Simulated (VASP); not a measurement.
A run of VASP 6.6.1:

INCAR

```
PREC = Accurate
ENCUT = 500
EDIFF = 1E-6
ISMEAR = 0
SIGMA = 0.025
LREAL = F
LASPH = T
NELM = 200
ALGO = Normal
ISIF = 2
LWAVE = F
LCHARG = T
LNONCOLLINEAR = T
MAGMOM = 0 0 0.5
LORBIT = 11
GGA = LIBXC
LIBXC1 = GGA_X_PBE_R
LIBXC2 = LDA_C_PW
LVHAR = T
NBANDS = 18
GGA_COMPAT = F
```

Contents of KPOINTS:

```
Automatic mesh
0
Gamma
  10 10 10
```

The input POSCAR:

```
Br
1.0
   -1.4234917050      1.4234917050      3.5775173700
    1.4234917050     -1.4234917050      3.5775173700
    1.4234917050      1.4234917050     -3.5775173700
Br
1
Direct
    0.0000000000      0.0000000000      0.0000000000
```

Potentials or basis: VASP PAW PBE potentials, release 64 (Br).

The run is started by

```sh
$ cat potpaw_PBE.64/Br/POTCAR > POTCAR
$ mpirun -np 1 vasp_ncl > vasp.out
```

Hardware: 1 thread of Intel(R) Xeon(R) Platinum 8488C (Sapphire Rapids), with other jobs on the host.

How long does it take, and how much memory?

It took 2.8 min on 1 thread of Intel(R) Xeon(R) Platinum 8488C (Sapphire Rapids) (shared host), peak memory 0.33 GiB. Counts: scf iterations 13, k points 144.
